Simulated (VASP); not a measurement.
Input of a VASP 6.6.1 run:

The input INCAR:

```
PREC = Accurate
ENCUT = 520
EDIFF = 1E-8
ISMEAR = -1
SIGMA = 0.01
LREAL = Auto
LASPH = True
NELM = 80
ALGO = Normal
ISIF = 2
LWAVE = False
LCHARG = False
GGA = PE
LEFG = True
NELECT = 192.0
NBANDS = 126
LUSENCCL = False
```

The input KPOINTS:

```
Automatic mesh
0
Gamma
  4 3 2
```

File POSCAR:

```
Si23AsC24
1.0
    6.1520000000      0.0000000000      0.0000000000
   -4.6140000000      7.9916824260      0.0000000000
    0.0000000000      0.0000000000     10.0960000000
As Si C
1 23 24
Direct
    0.1666666666      0.2222222222      0.0000000000
    0.1666666666      0.2222222222      0.5000000000
    0.1666666666      0.5555555556      0.0000000000
    0.1666666666      0.5555555556      0.5000000000
    0.1666666666      0.8888888889      0.0000000000
    0.1666666666      0.8888888889      0.5000000000
    0.6666666666      0.2222222222      0.0000000000
    0.6666666666      0.2222222222      0.5000000000
    0.6666666666      0.5555555556      0.0000000000
    0.6666666666      0.5555555556      0.5000000000
    0.6666666666      0.8888888889      0.0000000000
    0.6666666666      0.8888888889      0.5000000000
    0.3333333334      0.1111111111      0.2500000000
    0.3333333334      0.1111111111      0.7500000000
    0.3333333334      0.4444444444      0.2500000000
    0.3333333334      0.4444444444      0.7500000000
    0.3333333334      0.7777777778      0.2500000000
    0.3333333334      0.7777777778      0.7500000000
    0.8333333334      0.1111111111      0.2500000000
    0.8333333334      0.1111111111      0.7500000000
    0.8333333334      0.4444444444      0.2500000000
    0.8333333334      0.4444444444      0.7500000000
    0.8333333334      0.7777777778      0.2500000000
    0.8333333334      0.7777777778      0.7500000000
    0.1666666666      0.2222222222      0.1925000000
    0.1666666666      0.2222222222      0.6925000000
    0.1666666666      0.5555555556      0.1925000000
    0.1666666666      0.5555555556      0.6925000000
    0.1666666666      0.8888888889      0.1925000000
    0.1666666666      0.8888888889      0.6925000000
    0.6666666666      0.2222222222      0.1925000000
    0.6666666666      0.2222222222      0.6925000000
    0.6666666666      0.5555555556      0.1925000000
    0.6666666666      0.5555555556      0.6925000000
    0.6666666666      0.8888888889      0.1925000000
    0.6666666666      0.8888888889      0.6925000000
    0.3333333334      0.1111111111      0.4425000000
    0.3333333334      0.1111111111      0.9425000000
    0.3333333334      0.4444444444      0.4425000000
    0.3333333334      0.4444444444      0.9425000000
    0.3333333334      0.7777777778      0.4425000000
    0.3333333334      0.7777777778      0.9425000000
    0.8333333334      0.1111111111      0.4425000000
    0.8333333334      0.1111111111      0.9425000000
    0.8333333334      0.4444444444      0.4425000000
    0.8333333334      0.4444444444      0.9425000000
    0.8333333334      0.7777777778      0.4425000000
    0.8333333334      0.7777777778      0.9425000000
```

Potentials or basis: VASP PAW PBE potentials, release 64 (As, Si, C).

The run is started by

```sh
$ cat potpaw_PBE.64/As/POTCAR potpaw_PBE.64/Si/POTCAR potpaw_PBE.64/C/POTCAR > POTCAR
$ mpirun -np 1 vasp_std > vasp.out
```

(1) What does it give for the largest force?

Answers

(1) 1.481 eV/Å.

Caveat: the cell carries a net charge on a neutralising background, which shifts energy and pressure; without QUAD_EFG the Cq values of the log hold for a quadrupole moment of 1 mb, not for the nuclei.

The VASP run behind this (48 atoms in its input) took 1.7 min of wall time on one NVIDIA H100 GPU, with one MPI rank of Intel Xeon 8481C. The host was shared with other jobs.
